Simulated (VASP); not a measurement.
# Al6FeCo5 (P4/mmm) in VASP: single point with PBE

Aim: the single point of Al6FeCo5 with PBE.

Program: VASP 6.6.1. These are calculated values, not measurements. Logs are shortened: lines on timing, memory, paths and dates and some standing lists are left out, and cuts for length are marked.

### Step 1. The cell of the first run

The structure is tetragonal, space group P4/mmm (No. 123). Conventional cell: a = 4.037 Å, b = 4.037 Å, c = 8.554 Å, α = 90.00°, β = 90.00°, γ = 90.00°. Within 3.2 Å of Al (site symmetry 2mm) lie 2 Fe at 2.46 Å and 6 Co at 2.46 to 2.49 Å and 6 Al at 2.81 to 2.87 Å. Al (site symmetry mmm) has 8 Co at 2.47 Å and 6 Al at 2.85 to 2.87 Å within 3.3 Å. Within 3.2 Å of Fe (site symmetry 4/mmm) lie 8 Al at 2.46 Å and 6 Co at 2.85 to 2.86 Å. Within 3.3 Å of Co (site symmetry 4mm) lie 8 Al at 2.47 to 2.49 Å and 5 Co at 2.84 to 2.85 Å and 1 Fe at 2.86 Å. Within 3.3 Å of Co (site symmetry 4mm) lie 8 Al at 2.47 to 2.49 Å and 6 Co at 2.84 to 2.86 Å. Co (site symmetry 4/mmm) has 8 Al at 2.46 Å and 4 Fe at 2.85 Å and 2 Co at 2.86 Å within 3.2 Å.

### Step 2. Single point, PBE

Contents of INCAR:

```
SYSTEM = Al6FeCo5
  ALGO = Fast
  EDIFF = 1E-6
  ENCUT = 520
  GGA = PE
  ISIF = 2
  ISMEAR = 0
  LASPH = .TRUE.
  LCHARG = .FALSE.
  LREAL = .FALSE.
  LWAVE = .FALSE.
  NBANDS = 48
  NELM = 80
  PREC = Accurate
  SIGMA = 0.1
```

Contents of KPOINTS:

```
k-points
0
G
  10 10 6
  0 0 0
```

Contents of POSCAR:

```
Al6FeCo5
1.0
    4.0366787767      0.0000000000      0.0000000000
    0.0000000000      4.0366787767      0.0000000000
    0.0000000000      0.0000000000      8.5544571946
Al Fe Co
6 1 5
Direct
    0.0000000000      0.5000000000      0.6643617689
    0.0000000000      0.5000000000      0.0000000000
    0.0000000000      0.5000000000      0.3356382311
    0.5000000000      0.0000000000      0.6643617689
    0.5000000000      0.0000000000      0.0000000000
    0.5000000000      0.0000000000      0.3356382311
    0.0000000000      0.0000000000      0.5000000000
    0.0000000000      0.0000000000      0.8341513280
    0.0000000000      0.0000000000      0.1658486720
    0.5000000000      0.5000000000      0.8340798896
    0.5000000000      0.5000000000      0.1659201104
    0.5000000000      0.5000000000      0.5000000000
```

Potentials or basis: VASP PAW PBE potentials, release 64 (Al, Fe, Co).

Command:

```sh
> cat potpaw_PBE.64/Al/POTCAR potpaw_PBE.64/Fe/POTCAR potpaw_PBE.64/Co/POTCAR > POTCAR
> mpirun -np 1 vasp_std > vasp.out
```

OUTCAR:

```text
SYSTEM = Al6FeCo5
   EDIFF = 1E-6
   ENCUT = 520
   GGA = PE
   ISIF = 2
   ISMEAR = 0
   LASPH = .TRUE.
   LREAL = .FALSE.
   NELM = 80
   PREC = Accurate

 ion  position               nearest neighbor table
   1  0.000  0.500  0.664-   7 2.46  12 2.46   7 2.46  12 2.46  10 2.49  10 2.49   8 2.49   8 2.49
                             3 2.81   4 2.85   4 2.85   4 2.85   4 2.85   2 2.87
   2  0.000  0.500  0.000-   8 2.47   9 2.47   8 2.47   9 2.47  10 2.47  11 2.47  10 2.47  11 2.47
                             5 2.85   5 2.85   5 2.85   5 2.85   1 2.87   3 2.87
   3  0.000  0.500  0.336-   7 2.46  12 2.46   7 2.46  12 2.46  11 2.49  11 2.49   9 2.49   9 2.49
                             1 2.81   6 2.85   6 2.85   6 2.85   6 2.85   2 2.87
   4  0.500  0.000  0.664-   7 2.46  12 2.46  12 2.46   7 2.46  10 2.49  10 2.49   8 2.49   8 2.49
                             6 2.81   1 2.85   1 2.85   1 2.85   1 2.85   5 2.87
   5  0.500  0.000  0.000-   8 2.47   9 2.47   8 2.47   9 2.47  10 2.47  11 2.47  10 2.47  11 2.47
                             2 2.85   2 2.85   2 2.85   2 2.85   6 2.87   4 2.87
   6  0.500  0.000  0.336-   7 2.46  12 2.46  12 2.46   7 2.46  11 2.49  11 2.49   9 2.49   9 2.49
                             4 2.81   3 2.85   3 2.85   3 2.85   3 2.85   5 2.87
   7  0.000  0.000  0.500-   1 2.46   3 2.46   4 2.46   6 2.46   1 2.46   3 2.46   4 2.46   6 2.46
                            12 2.85  12 2.85  12 2.85  12 2.85   8 2.86   9 2.86
   8  0.000  0.000  0.834-   2 2.47   5 2.47   2 2.47   5 2.47   1 2.49   4 2.49   4 2.49   1 2.49
                             9 2.84  10 2.85  10 2.85  10 2.85  10 2.85   7 2.86
   9  0.000  0.000  0.166-   2 2.47   5 2.47   2 2.47   5 2.47   3 2.49   3 2.49   6 2.49   6 2.49
                             8 2.84  11 2.85  11 2.85  11 2.85  11 2.85   7 2.86
  10  0.500  0.500  0.834-   2 2.47   5 2.47   5 2.47   2 2.47   4 2.49   4 2.49   1 2.49   1 2.49
                            11 2.84   8 2.85   8 2.85   8 2.85   8 2.85  12 2.86
  11  0.500  0.500  0.166-   2 2.47   5 2.47   5 2.47   2 2.47   3 2.49   6 2.49   6 2.49   3 2.49
                            10 2.84   9 2.85   9 2.85   9 2.85   9 2.85  12 2.86
  12  0.500  0.500  0.500-   1 2.46   3 2.46   4 2.46   6 2.46   4 2.46   6 2.46   1 2.46   3 2.46
                             7 2.85   7 2.85   7 2.85   7 2.85  11 2.86  10 2.86

  LATTYP: Found a simple tetragonal cell.
 ALAT       =     4.0366787767
 C/A-ratio  =     2.1191820474

  Lattice vectors:

 A1 = (   4.0366787767,   0.0000000000,   0.0000000000)
 A2 = (   0.0000000000,   4.0366787767,   0.0000000000)
 A3 = (   0.0000000000,   0.0000000000,   8.5544571946)

Analysis of symmetry for initial positions (statically):
=====================================================================
 Subroutine PRICEL returns:
 Original cell was already a primitive cell.

 Routine SETGRP: Setting up the symmetry group for a
 simple tetragonal supercell.

 Subroutine GETGRP returns: Found 16 space group operations
 (whereof 16 operations were pure point group operations)
 out of a pool of 16 trial point group operations.

The static configuration has the point symmetry D_4h.

Analysis of symmetry for dynamics (positions and initial velocities):
=====================================================================
 Subroutine PRICEL returns:
 Original cell was already a primitive cell.

 Routine SETGRP: Setting up the symmetry group for a
 simple tetragonal supercell.

 Subroutine GETGRP returns: Found 16 space group operations
 (whereof 16 operations were pure point group operations)
 out of a pool of 16 trial point group operations.

The dynamic configuration has the point symmetry D_4h.

 Subroutine INISYM returns: Found 16 space group operations
 (whereof 16 operations are pure point group operations),
 and found     1 'primitive' translations

----------------------------------------------------------------------------------------

                                     Primitive cell

  volume of cell :     139.3930

  direct lattice vectors                    reciprocal lattice vectors
     4.036678777  0.000000000  0.000000000     0.247728406  0.000000000  0.000000000
     0.000000000  4.036678777  0.000000000     0.000000000  0.247728406  0.000000000
     0.000000000  0.000000000  8.554457195     0.000000000  0.000000000  0.116898124

  length of vectors
     4.036678777  4.036678777  8.554457195     0.247728406  0.247728406  0.116898124

  position of ions in fractional coordinates (direct lattice)
     0.000000000  0.500000000  0.664361769
     0.000000000  0.500000000  0.000000000
     0.000000000  0.500000000  0.335638231
     0.500000000  0.000000000  0.664361769
     0.500000000  0.000000000  0.000000000
     0.500000000  0.000000000  0.335638231
     0.000000000  0.000000000  0.500000000
     0.000000000  0.000000000  0.834151328
     0.000000000  0.000000000  0.165848672
     0.500000000  0.500000000  0.834079890
     0.500000000  0.500000000  0.165920110
     0.500000000  0.500000000  0.500000000

  ion indices of the primitive-cell ions
   primitive index   ion index
                 1           1
                 2           2
                 3           3
                 4           4
                 5           5
                 6           6
                 7           7
                 8           8
                 9           9
                10          10
                11          11
                12          12

----------------------------------------------------------------------------------------

 KPOINTS: k-points

Automatic generation of k-mesh.
 Grid dimensions read from file:
 generate k-points for:   10   10    6

 Generating k-lattice:

  Cartesian coordinates                     Fractional coordinates (reciprocal lattice)
     0.024772841  0.000000000  0.000000000     0.100000000  0.000000000  0.000000000
     0.000000000  0.024772841  0.000000000     0.000000000  0.100000000  0.000000000
     0.000000000  0.000000000  0.019483021     0.000000000  0.000000000  0.166666667

  Length of vectors
     0.024772841  0.024772841  0.019483021

  Shift w.r.t. Gamma in fractional coordinates (k-lattice)
     0.000000000  0.000000000  0.000000000

 Subroutine IBZKPT returns following result:
 ===========================================

 Found     84 irreducible k-points:

 Following reciprocal coordinates:
            Coordinates               Weight
  0.000000  0.000000  0.000000      1.000000
  0.100000  0.000000  0.000000      4.000000
  0.200000  0.000000  0.000000      4.000000
  0.300000  0.000000  0.000000      4.000000
  0.400000  0.000000  0.000000      4.000000
  0.500000  0.000000  0.000000      2.000000
[... 16 lines left out ...]
  0.100000  0.000000  0.166667      8.000000
  0.200000  0.000000  0.166667      8.000000
 [... further k-points ...]
   k-points           NKPTS =     84   k-points in BZ     NKDIM =     84   number of bands    NBANDS=     48
   number of dos      NEDOS =    301   number of ions     NIONS =     12
   total plane-waves  NPLWV =  57600
   dimension x,y,z NGX =    30 NGY =   30 NGZ =   64
   dimension x,y,z NGXF=    60 NGYF=   60 NGZF=  128
   ions per type =               6   1   5
   NGX,Y,Z   is equivalent  to a cutoff of  12.36, 12.36, 12.44 a.u.
   NGXF,Y,Z  is equivalent  to a cutoff of  24.71, 24.71, 24.88 a.u.
 SYSTEM =  Al6FeCo5
   PREC   = accura    normal or accurate (medium, high low for compatibility)
   ISTART =      0    job   : 0-new  1-cont  2-samecut
   ICHARG =      2    charge: 1-file 2-atom 10-const
   ISPIN  =      1    spin polarized calculation?
   LNONCOLLINEAR =      F non collinear calculations
   LSORBIT =      F    spin-orbit coupling
   LASPH  =      T    aspherical Exc in radial PAW
   ENCUT  =  520.0 eV  38.22 Ry    6.18 a.u.   7.51  7.51 15.91*2*pi/ulx,y,z
   NELM   =     80;   NELMIN=  2; NELMDL= -5     # of ELM steps
   EDIFF  = 0.1E-05   stopping-criterion for ELM
   LREAL  =      F    real-space projection
   EDIFFG = 0.1E-04   stopping-criterion for IOM
   NSW    =      0    number of steps for IOM
   IBRION =     -1    ionic relax: 0-MD 1-quasi-New 2-CG
   NFREE  =      0    steps in history (QN), initial steepest desc. (CG)
   ISIF   =      2    stress and relaxation
   ISYM   =      2    0-nonsym 1-usesym 2-fastsym
   POTIM  = 0.5000    time-step for ionic-motion
   TEBEG  =    0.0;   TEEND  =   0.0 temperature during run
   PSTRESS=    0.0 pullay stress
   NELECT =      71.0000    total number of electrons
   NUPDOWN=      -1.0000    fix difference up-down
   EMIN   =  10.00;   EMAX   =-10.00  energy-range for DOS
   EFERMI =   0.00;   METHOD = LEGACY
   ISMEAR =     0;   SIGMA  =   0.10  broadening in eV -4-tet -1-fermi 0-gaus
   EFERMI_NEDOS =   21; number of points for ismear=-14 and -15
   IALGO  =     68    algorithm
   IMIX   =      4    mixing-type and parameters
     AMIX     =   0.40;   BMIX     =  1.00
     AMIX_MAG =   1.60;   BMIX_MAG =  1.00
  volume/ion in A,a.u.               =      11.62        78.39
  Fermi-wavevector in a.u.,A,eV,Ry     =   1.307417  2.470659 23.256958  1.709338
  Thomas-Fermi vector in A             =   2.438153
   LORBIT       =      0    0 simple, 1 ext, 2 COOP (PROOUT), +10 PAW based schemes
   GGA     = PE    functional components
   LHFCALC =     F    Hartree Fock is set to
   AEXX    =    0.0000 exact exchange contribution
   IVDW    =     0    specifies the selected vdW correction
   LEPSILON=     F    determine dielectric tensor
   LRPA    =     F    only Hartree local field effects (RPA)
 non-spin polarized calculation
 RMM-DIIS sequential band-by-band and
 Gauss-broadening in eV      SIGMA  =   0.10
  energy-cutoff  :      520.00
  volume of cell :      139.39
 maximum number of plane-waves:      3784
   NGX = 15   NGY = 15   NGZ = 31

 number of electron      70.9999992 magnetization

 Free energy of the ion-electron system (eV)
  ---------------------------------------------------
  ext. energy  EPLUGINS =         0.00000000
  ---------------------------------------------------
  free energy    TOTEN  =       -72.76243096 eV

  energy without entropy =      -72.74637707  energy(sigma->0) =      -72.75440402

 E-fermi :   9.9892     XC(G=0): -12.2470

 val. band max:        9.9848916339   @ k =   0.3000   0.3000   0.3333
 cond. band min:       9.9950486848   @ k =   0.4000   0.4000   0.5000
 fundamental gap:      0.0101570509
 Fermi energy:         9.9892042172

 k-point     1 :       0.0000    0.0000    0.0000
  band No.  band energies     occupation
      1      -0.8200      2.00000
      2       1.2149      2.00000
      3       1.2336      2.00000
      4       4.9658      2.00000
      5       5.8814      2.00000
      6       5.9360      2.00000
[... 39 lines left out ...]
     46      13.8870      0.00000
     47      14.1862      0.00000

 k-point     2 :       0.1000    0.0000    0.0000
  band No.  band energies     occupation
      1      -0.7254      2.00000
      2       1.3015      2.00000
      3       1.3202      2.00000
      4       4.8288      2.00000
      5       5.7657      2.00000
      6       5.7816      2.00000
[... 39 lines left out ...]
     46      14.3043      0.00000
     47      14.5097      0.00000

 k-point     3 :       0.2000    0.0000    0.0000
  band No.  band energies     occupation
      1      -0.4434      2.00000
      2       1.5584      2.00000
      3       1.5772      2.00000
      4       4.2669      2.00000
      5       5.3510      2.00000
      6       5.3755      2.00000
[... 1039 lines left out ...]
     46      14.2659      0.00000
     47      14.4655      0.00000

 k-point    24 :       0.2000    0.0000    0.1667
  band No.  band energies     occupation
      1      -0.3859      2.00000
      2       0.9714      2.00000
      3       2.2517      2.00000
      4       4.3038      2.00000
      5       5.0843      2.00000
      6       5.5115      2.00000
[... 39 lines left out ...]
     46      14.7001      0.00000
     47      14.8814      0.00000

 [... further k-points ...]

 [bands above 47 left out]

------------------------ aborting loop because EDIFF is reached ----------------------------------------

  FORCE on cell =-STRESS in cart. coord.  units (eV):
  Direction    XX          YY          ZZ          XY          YZ          ZX
  --------------------------------------------------------------------------------------
  -------------------------------------------------------------------------------------
  Total       -0.1235083     -0.1235083     -0.1188887      0.0000000     -0.0000000      0.0000000
  in kB       -1.4195997     -1.4195997     -1.3665022      0.0000000     -0.0000000      0.0000000
  external PRESSURE =      -1.4019005 kB  Pullay stress =       0.0000000 kB

 VOLUME and BASIS-vectors are now :
 -----------------------------------------------------------------------------
  energy-cutoff  :      520.00
  volume of cell :      139.39
      direct lattice vectors                 reciprocal lattice vectors
     4.036678777  0.000000000  0.000000000     0.247728406  0.000000000  0.000000000
     0.000000000  4.036678777  0.000000000     0.000000000  0.247728406  0.000000000
     0.000000000  0.000000000  8.554457195     0.000000000  0.000000000  0.116898124

 POSITION                                       TOTAL-FORCE (eV/Angst)
 -----------------------------------------------------------------------------------
      0.00000      2.01834      5.68325        -0.000000     -0.000000      0.004972
      0.00000      2.01834      0.00000        -0.000000     -0.000000      0.000000
      0.00000      2.01834      2.87120        -0.000000     -0.000000     -0.004972
      2.01834      0.00000      5.68325        -0.000000     -0.000000      0.004972
      2.01834      0.00000      0.00000        -0.000000     -0.000000      0.000000
      2.01834      0.00000      2.87120        -0.000000     -0.000000     -0.004972
      0.00000      0.00000      4.27723        -0.000000     -0.000000      0.000000
      0.00000      0.00000      7.13571        -0.000000      0.000000      0.001395
      0.00000      0.00000      1.41875         0.000000      0.000000     -0.001395
      2.01834      2.01834      7.13510        -0.000000     -0.000000      0.002129
      2.01834      2.01834      1.41936        -0.000000      0.000000     -0.002129
      2.01834      2.01834      4.27723        -0.000000     -0.000000      0.000000
 -----------------------------------------------------------------------------------
    total drift:                                0.000000      0.000000      0.000000

  FREE ENERGIE OF THE ION-ELECTRON SYSTEM (eV)
  ---------------------------------------------------
  free  energy   TOTEN  =       -72.7624309627 eV

  energy  without entropy=      -72.7463770702  energy(sigma->0) =      -72.75440402
```

Wall time 11 min (1 thread of Intel Xeon Platinum 8259CL at 2.50GHz (Skylake/Cascade Lake), shared host); peak memory 0.56 GiB.

What came out:

| Item | Value |
| --- | --- |
| Free energy | -72.7624 eV |
| Pressure | -0.1 GPa |
| Largest force | 0.005 eV/Å |
| Band gap on the k mesh | zero (an odd number of electrons rules out a gap without spin polarisation) |

Forces in eV/Å, atoms in the order of the input:
```
Al   0.000  0.000  0.005
Al   0.000  0.000  0.000
Al   0.000  0.000 -0.005
Al   0.000  0.000  0.005
Al   0.000  0.000  0.000
Al   0.000  0.000 -0.005
Fe   0.000  0.000  0.000
Co   0.000  0.000  0.001
Co   0.000  0.000 -0.001
Co   0.000  0.000  0.002
Co   0.000  0.000 -0.002
Co   0.000  0.000  0.000
```

Levels at points of the mesh, in eV from the Fermi level:
| k point | band 33 | band 34 | band 35 | band 36 | band 37 | band 38 | band 39 | band 40 |
| --- | --- | --- | --- | --- | --- | --- | --- | --- |
| (0.00, 0.00, 0.00) | -0.07 | -0.05 | 0.48 | 0.83 | 1.08 | 1.30 | 1.30 | 1.38 |
| (0.50, 0.00, 0.00) | -0.97 | -0.77 | -0.72 | -0.71 | 1.91 | 1.98 | 2.03 | 2.04 |
| (0.50, 0.50, 0.00) | -0.94 | -0.79 | -0.33 | -0.33 | 0.18 | 0.19 | 0.26 | 0.28 |
| (0.00, 0.00, 0.50) | -0.16 | -0.07 | -0.05 | 0.08 | 0.48 | 0.55 | 2.57 | 2.65 |
| (0.50, 0.00, 0.50) | -0.89 | -0.87 | -0.42 | -0.22 | 0.45 | 0.72 | 2.48 | 2.57 |
| (0.50, 0.50, 0.50) | -0.77 | -0.77 | -0.42 | -0.42 | -0.03 | 0.07 | 0.31 | 0.31 |

Caveat: the run has no spin polarisation.
